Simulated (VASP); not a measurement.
# NdBi2S3 (P6mm) in VASP: relaxation of cell and atoms with PBE

Aim: the relaxation of cell and atoms of NdBi2S3 with PBE.

Program: VASP 6.6.1. These are calculated values, not measurements. Logs are shortened: lines on timing, memory, paths and dates and some standing lists are left out, and cuts for length are marked.

**1. The cell of the first run**

Symmetry: P6mm, No. 183, hexagonal system. Conventional cell: a = 6.350 Å, b = 6.350 Å, c = 4.690 Å, α = 90.00°, β = 90.00°, γ = 120.00°. Within 4.3 Å of Nd (site symmetry 6mm) lie 6 S at 3.31 Å and 6 Bi at 3.93 Å. Bi (site symmetry 3m) has 6 S at 2.97 to 2.98 Å and 3 Bi at 3.67 Å and 3 Nd at 3.93 Å within 4.0 Å. Within 3.9 Å of S (site symmetry 2mm) lie 4 Bi at 2.97 to 2.98 Å and 4 S at 3.17 Å and 2 Nd at 3.31 Å.

The cell was generated, and may not be a known phase.

**2. Relaxation of cell and atoms, PBE**

INCAR reads:

```
PREC = Accurate ; ENCUT = 500
EDIFF = 1E-7 ; ISMEAR = 0
SIGMA = 0.2 ; LREAL = False
LASPH = True ; NELM = 200
ALGO = Normal ; ISIF = 3
LWAVE = False ; LCHARG = False
GGA = PE ; IBRION = 2
NSW = 36 ; EDIFFG = -0.08
GGA_COMPAT = False ; NELMIN = 4
LMAXMIX = 6
```

KPOINTS reads:

```
Automatic mesh
0
Gamma
  3 3 4
```

POSCAR reads:

```
NdBi2S3
1.0
    6.3497097800      0.0000000000      0.0000000000
   -3.1748548900      5.4990099800      0.0000000000
    0.0000000000      0.0000000000      4.6897788700
Nd Bi S
1 2 3
Direct
    0.0000000000      0.0000000000      0.1926302600
    0.6666666700      0.3333333300      0.4961477200
    0.3333333300      0.6666666700      0.4961477200
    0.0000000000      0.5000000000      0.9950230700
    0.5000000000      0.0000000000      0.9950230700
    0.5000000000      0.5000000000      0.9950230700
```

Potentials or basis: VASP PAW PBE potentials, release 64 (Nd_3, Bi_d, S), 4f in core.

On the command line:

```console
$ cat potpaw_PBE.64/Nd_3/POTCAR potpaw_PBE.64/Bi_d/POTCAR potpaw_PBE.64/S/POTCAR > POTCAR
$ mpirun -np 1 vasp_std > vasp.out
```

OUTCAR:

```text
PREC = Accurate
   ENCUT = 500
   EDIFF = 1E-7
   ISMEAR = 0
   LREAL = False
   LASPH = True
   NELM = 200
   ISIF = 3
   GGA = PE
   IBRION = 2
   NSW = 36
   EDIFFG = -0.08
   NELMIN = 4

 ion  position               nearest neighbor table
   1  0.000  0.000  0.193-
   2  0.667  0.333  0.496-   4 2.97   5 2.97   6 2.97   4 2.98   5 2.98   6 2.98   3 3.67   3 3.67
                             3 3.67
   3  0.333  0.667  0.496-   4 2.97   5 2.97   6 2.97   4 2.98   5 2.98   6 2.98   2 3.67   2 3.67
                             2 3.67
   4  0.000  0.500  0.995-   2 2.97   3 2.97   2 2.98   3 2.98
   5  0.500  0.000  0.995-   2 2.97   3 2.97   2 2.98   3 2.98
   6  0.500  0.500  0.995-   2 2.97   3 2.97   2 2.98   3 2.98

  LATTYP: Found a hexagonal cell.
 ALAT       =     6.3497097800
 C/A-ratio  =     0.7385816096

  Lattice vectors:

 A1 = (   6.3497097800,   0.0000000000,   0.0000000000)
 A2 = (  -3.1748548900,   5.4990099800,   0.0000000000)
 A3 = (   0.0000000000,   0.0000000000,   4.6897788700)

Analysis of symmetry for initial positions (statically):
=====================================================================
 Subroutine PRICEL returns:
 Original cell was already a primitive cell.

 Routine SETGRP: Setting up the symmetry group for a
 hexagonal supercell.

 Subroutine GETGRP returns: Found 12 space group operations
 (whereof 12 operations were pure point group operations)
 out of a pool of 24 trial point group operations.

The static configuration has the point symmetry C_6v.

Analysis of symmetry for dynamics (positions and initial velocities):
=====================================================================
 Subroutine PRICEL returns:
 Original cell was already a primitive cell.

 Routine SETGRP: Setting up the symmetry group for a
 hexagonal supercell.

 Subroutine GETGRP returns: Found 12 space group operations
 (whereof 12 operations were pure point group operations)
 out of a pool of 24 trial point group operations.

The dynamic configuration has the point symmetry C_6v.

 Subroutine INISYM returns: Found 12 space group operations
 (whereof 12 operations are pure point group operations),
 and found     1 'primitive' translations

----------------------------------------------------------------------------------------

                                     Primitive cell

  volume of cell :     163.7536

  direct lattice vectors                    reciprocal lattice vectors
     6.349709780  0.000000000  0.000000000     0.157487513  0.090925458  0.000000000
    -3.174854890  5.499009980  0.000000000     0.000000000  0.181850916  0.000000000
     0.000000000  0.000000000  4.689778870     0.000000000  0.000000000  0.213229670

  length of vectors
     6.349709780  6.349709783  4.689778870     0.181850916  0.181850916  0.213229670

  position of ions in fractional coordinates (direct lattice)
     0.000000000  0.000000000  0.192630260
     0.666666670  0.333333330  0.496147720
     0.333333330  0.666666670  0.496147720
     0.000000000  0.500000000  0.995023070
     0.500000000  0.000000000  0.995023070
     0.500000000  0.500000000  0.995023070

  ion indices of the primitive-cell ions
   primitive index   ion index
                 1           1
                 2           2
                 3           3
                 4           4
                 5           5
                 6           6

----------------------------------------------------------------------------------------

 KPOINTS: Automatic mesh

Automatic generation of k-mesh.
 Grid dimensions read from file:
 generate k-points for:    3    3    4

 Generating k-lattice:

  Cartesian coordinates                     Fractional coordinates (reciprocal lattice)
     0.052495838  0.030308486  0.000000000     0.333333333  0.000000000  0.000000000
     0.000000000  0.060616972  0.000000000     0.000000000  0.333333333  0.000000000
     0.000000000  0.000000000  0.053307417     0.000000000  0.000000000  0.250000000

  Length of vectors
     0.060616972  0.060616972  0.053307417

  Shift w.r.t. Gamma in fractional coordinates (k-lattice)
     0.000000000  0.000000000  0.000000000

 Subroutine IBZKPT returns following result:
 ===========================================

 Found      9 irreducible k-points:

 Following reciprocal coordinates:
            Coordinates               Weight
  0.000000  0.000000  0.000000      1.000000
  0.333333  0.000000  0.000000      6.000000
  0.333333  0.333333  0.000000      2.000000
  0.000000  0.000000  0.250000      2.000000
  0.333333  0.000000  0.250000     12.000000
  0.333333  0.333333  0.250000      4.000000
  0.000000  0.000000  0.500000      1.000000
  0.333333  0.000000  0.500000      6.000000
  0.333333  0.333333  0.500000      2.000000
   k-points           NKPTS =      9   k-points in BZ     NKDIM =      9   number of bands    NBANDS=     35
   number of dos      NEDOS =    301   number of ions     NIONS =      6
   total plane-waves  NPLWV =  82944
   dimension x,y,z NGX =    48 NGY =   48 NGZ =   36
   dimension x,y,z NGXF=    96 NGYF=   96 NGZF=   72
   ions per type =               1   2   3
   NGX,Y,Z   is equivalent  to a cutoff of  12.57, 12.57, 12.76 a.u.
   NGXF,Y,Z  is equivalent  to a cutoff of  25.13, 25.13, 25.52 a.u.
 SYSTEM =  unknown system
   PREC   = accura    normal or accurate (medium, high low for compatibility)
   ISTART =      0    job   : 0-new  1-cont  2-samecut
   ICHARG =      2    charge: 1-file 2-atom 10-const
   ISPIN  =      1    spin polarized calculation?
   LNONCOLLINEAR =      F non collinear calculations
   LSORBIT =      F    spin-orbit coupling
   LASPH  =      T    aspherical Exc in radial PAW
   ENCUT  =  500.0 eV  36.75 Ry    6.06 a.u.  11.58 11.58  8.55*2*pi/ulx,y,z
   NELM   =    200;   NELMIN=  4; NELMDL= -5     # of ELM steps
   EDIFF  = 0.1E-06   stopping-criterion for ELM
   LREAL  =      F    real-space projection
   EDIFFG = -.8E-01   stopping-criterion for IOM
   NSW    =     36    number of steps for IOM
   IBRION =      2    ionic relax: 0-MD 1-quasi-New 2-CG
   NFREE  =      1    steps in history (QN), initial steepest desc. (CG)
   ISIF   =      3    stress and relaxation
   ISYM   =      2    0-nonsym 1-usesym 2-fastsym
   POTIM  = 0.5000    time-step for ionic-motion
   TEBEG  =    0.0;   TEEND  =   0.0 temperature during run
   PSTRESS=    0.0 pullay stress
   NELECT =      59.0000    total number of electrons
   NUPDOWN=      -1.0000    fix difference up-down
   EMIN   =  10.00;   EMAX   =-10.00  energy-range for DOS
   EFERMI =   0.00;   METHOD = LEGACY
   ISMEAR =     0;   SIGMA  =   0.20  broadening in eV -4-tet -1-fermi 0-gaus
   EFERMI_NEDOS =   21; number of points for ismear=-14 and -15
   IALGO  =     38    algorithm
   IMIX   =      4    mixing-type and parameters
     AMIX     =   0.40;   BMIX     =  1.00
     AMIX_MAG =   1.60;   BMIX_MAG =  1.00
  volume/ion in A,a.u.               =      27.29       184.18
  Fermi-wavevector in a.u.,A,eV,Ry     =   1.164918  2.201375 18.463559  1.357033
  Thomas-Fermi vector in A             =   2.301450
   LORBIT       =      0    0 simple, 1 ext, 2 COOP (PROOUT), +10 PAW based schemes
   GGA     = PE    functional components
   LHFCALC =     F    Hartree Fock is set to
   AEXX    =    0.0000 exact exchange contribution
   IVDW    =     0    specifies the selected vdW correction
   LEPSILON=     F    determine dielectric tensor
   LRPA    =     F    only Hartree local field effects (RPA)
 conjugate gradient relaxation of ions
 non-spin polarized calculation
 Gauss-broadening in eV      SIGMA  =   0.20
  energy-cutoff  :      500.00
  volume of cell :      163.75
 maximum number of plane-waves:      4176
 NGX is ok and might be reduce to    48

--------------------------------------- Ionic step        1  -------------------------------------------

 number of electron      58.9999997 magnetization

 Free energy of the ion-electron system (eV)
  ---------------------------------------------------
  ext. energy  EPLUGINS =         0.00000000
  ---------------------------------------------------
  free energy    TOTEN  =       -25.70530355 eV

  energy without entropy =      -25.59011664  energy(sigma->0) =      -25.64771009

------------------------ aborting loop because EDIFF is reached ----------------------------------------

  FORCE on cell =-STRESS in cart. coord.  units (eV):
  Direction    XX          YY          ZZ          XY          YZ          ZX
  --------------------------------------------------------------------------------------
  -------------------------------------------------------------------------------------
  Total       -2.0992351     -2.0992351     -4.5613190      0.0000000      0.0000000      0.0000000
  in kB      -20.5390766    -20.5390766    -44.6282934      0.0000000      0.0000000      0.0000000
  external PRESSURE =     -28.5688155 kB  Pullay stress =       0.0000000 kB
[... 101 lines left out ...]
  FREE ENERGIE OF THE ION-ELECTRON SYSTEM (eV)
  ---------------------------------------------------
  free  energy   TOTEN  =       -25.9385166958 eV

  energy  without entropy=      -25.8525194987  energy(sigma->0) =      -25.89551810

 E-fermi :   6.5146     XC(G=0): -10.0584

 val. band max:        6.4531188796   @ k =   0.0000   0.0000   0.5000
 cond. band min:       6.5235838950   @ k =   0.3333   0.0000   0.5000
 fundamental gap:      0.0704650154
 Fermi energy:         6.5146288052

 k-point     1 :       0.0000    0.0000    0.0000
  band No.  band energies     occupation
      1     -32.6581      2.00000
      2     -16.7376      2.00000
      3     -16.7179      2.00000
      4     -16.7179      2.00000
      5     -16.7171      2.00000
      6     -16.7171      2.00000
[... 331 lines left out ...]
     34       8.8917      0.00000
     35       9.4996      0.00000

[... ionic steps 4 to 7 ...]

--------------------------------------- Ionic step        8  -------------------------------------------

 number of electron      59.0000010 magnetization

------------------------ aborting loop because EDIFF is reached ----------------------------------------

  FORCE on cell =-STRESS in cart. coord.  units (eV):
  Direction    XX          YY          ZZ          XY          YZ          ZX
  --------------------------------------------------------------------------------------
  -------------------------------------------------------------------------------------
  Total       -0.6723330     -0.6723330      0.9098399      0.0000000      0.0000000      0.0000000
  in kB       -6.6815808     -6.6815808      9.0419006      0.0000000      0.0000000      0.0000000
  external PRESSURE =      -1.4404203 kB  Pullay stress =       0.0000000 kB
[... 65 lines left out ...]
  energy  without entropy=      -26.6154926090  energy(sigma->0) =      -26.64113382

--------------------------------------- Ionic step       10  -------------------------------------------

 number of electron      59.0000010 magnetization

 Free energy of the ion-electron system (eV)
  ---------------------------------------------------
  ext. energy  EPLUGINS =         0.00000000
  ---------------------------------------------------
  free energy    TOTEN  =       -26.68165989 eV

  energy without entropy =      -26.62656285  energy(sigma->0) =      -26.65411137

 E-fermi :   6.1400     XC(G=0):  -9.7818

 val. band max:        6.0464576194   @ k =   0.3333   0.0000   0.5000
 cond. band min:       6.1499523487   @ k =   0.0000   0.0000   0.2500
 fundamental gap:      0.1034947293
 Fermi energy:         6.1400222843

 k-point     1 :       0.0000    0.0000    0.0000
  band No.  band energies     occupation
      1     -33.3129      2.00000
      2     -17.3694      2.00000
      3     -17.3561      2.00000
      4     -17.3561      2.00000
      5     -17.3493      2.00000
      6     -17.3493      2.00000
[... 364 lines left out ...]
  FREE ENERGIE OF THE ION-ELECTRON SYSTEM (eV)
  ---------------------------------------------------
  free  energy   TOTEN  =       -26.6816598894 eV

  energy  without entropy=      -26.6265628525  energy(sigma->0) =      -26.65411137

 reached required accuracy - stopping structural energy minimisation
```

Run time: 9.6 min. Hardware: 1 thread of Intel Xeon 6975P-C (Granite Rapids), shared host; peak memory 0.32 GiB.

What came out:

```
Free energy                           : -26.6817 eV
Relaxed volume                        : 26.68 Å³/atom
Relaxed cell                          : a = 6.579 Å, b = 6.579 Å, c = 4.271 Å, α = 90.00°, β = 90.00°, γ = 120.00°
Space group after relaxing (to 0.1 Å) : P6/mmm (No. 191)
Energy gained by relaxing             : 162.7 meV/atom
Ionic steps                           : 10
Pressure after relaxing               : 0.0 GPa
Largest force after relaxing          : 0.030 eV/Å
Band gap on the k mesh                : zero (an odd number of electrons rules out a gap without spin polarisation)
```

Forces on the atoms (eV/Å):
```
Nd   0.000  0.000  0.030
Bi   0.000  0.000  0.027
Bi   0.000  0.000  0.027
S    0.000  0.000 -0.028
S    0.000  0.000 -0.028
S    0.000  0.000 -0.028
```

Stress tensor (GPa, compression positive):
```
-0.23  0.00  0.00
 0.00 -0.23  0.00
 0.00  0.00  0.41
```

Step by step:
```
step  energy change (eV)  largest force (eV/Å)  pressure (GPa)  volume (Å³)
   1              0.0000                1.5528           -2.86       163.75
   2             -0.2281                1.4971            1.44       152.47
   3             -0.2332                1.4820            2.40       150.47
   4             -0.4499                1.2614            2.49       151.11
   5             -0.8551                0.5292            3.05       152.69
   6             -0.8724                0.1848            3.42       153.26
   7             -0.7459                0.2542           -4.31       174.75
   8             -0.9614                0.0533           -0.14       161.22
   9             -0.9615                0.0504           -0.08       161.05
  10             -0.9764                0.0296           -0.02       160.10
```

Final structure:
```
Nd Bi S
1.0
     6.57902    0.00000    0.00000
    -3.28951    5.69760    0.00000
     0.00000    0.00000    4.27115
Nd Bi S
1 2 3
Direct
  0.00000 0.00000 0.02739
  0.66667 0.33333 0.51946
  0.33333 0.66667 0.51946
  0.00000 0.50000 0.03456
  0.50000 0.00000 0.03456
  0.50000 0.50000 0.03456
```

Caveat: the k points lie up to 0.37 Å⁻¹ apart in the final cell, too coarse for converged energies and pressures of a metal; spin-orbit coupling is left out, which moves the levels of the heavy elements; the 4f electrons are frozen in the core, so they carry no moment and show no levels; an odd number of electrons without spin polarisation forces a metal; a magnetic or distorted state may lie lower; the run has no spin polarisation.

The gap in the log of VASP goes by the Fermi energy; the results here count the filled bands.